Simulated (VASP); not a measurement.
A run of VASP 6.6.1:

File INCAR:

```
SYSTEM = Ba2S
ALGO = Normal ; EDIFF = 1E-7
ENCUT = 520 ; GGA = PE
ISIF = 2 ; ISMEAR = 0
LASPH = .True. ; LCHARG = .False.
LREAL = .False. ; LWAVE = .False.
NBANDS = 20 ; NELM = 60
PREC = Accurate ; SIGMA = 0.1
```

File KPOINTS:

```
k-points
0
Gamma
  12 12 12
  0 0 0
```

POSCAR

```
Ba2S
1.0
   -2.6624664586      3.7754644098      2.6851916673
    2.6624664586     -3.7754644098      2.6851916673
    2.6624664586      3.7754644098     -2.6851916673
Ba S
2 1
Direct
    0.3069434610      0.5561015420      0.7508419191
    0.8052596229      0.5561015420      0.2491580809
    1.0561969161      1.0561969161      0.0000000000
```

Potentials or basis: VASP PAW PBE potentials, release 64 (Ba_sv, S).

Run with:

```console
$ cat potpaw_PBE.64/Ba_sv/POTCAR potpaw_PBE.64/S/POTCAR > POTCAR
$ mpirun -np 1 vasp_std > vasp.out
```

Hardware: 1 thread of Intel(R) Xeon(R) Platinum 8259CL CPU @ 2.50GHz (Skylake/Cascade Lake), with other jobs on the host.

Q: How long does it take, and how much memory?

A: It took 9.6 min on 1 thread of Intel(R) Xeon(R) Platinum 8259CL CPU @ 2.50GHz (Skylake/Cascade Lake) (shared host), peak memory 0.65 GiB. Counts: scf iterations 20, k points 280.
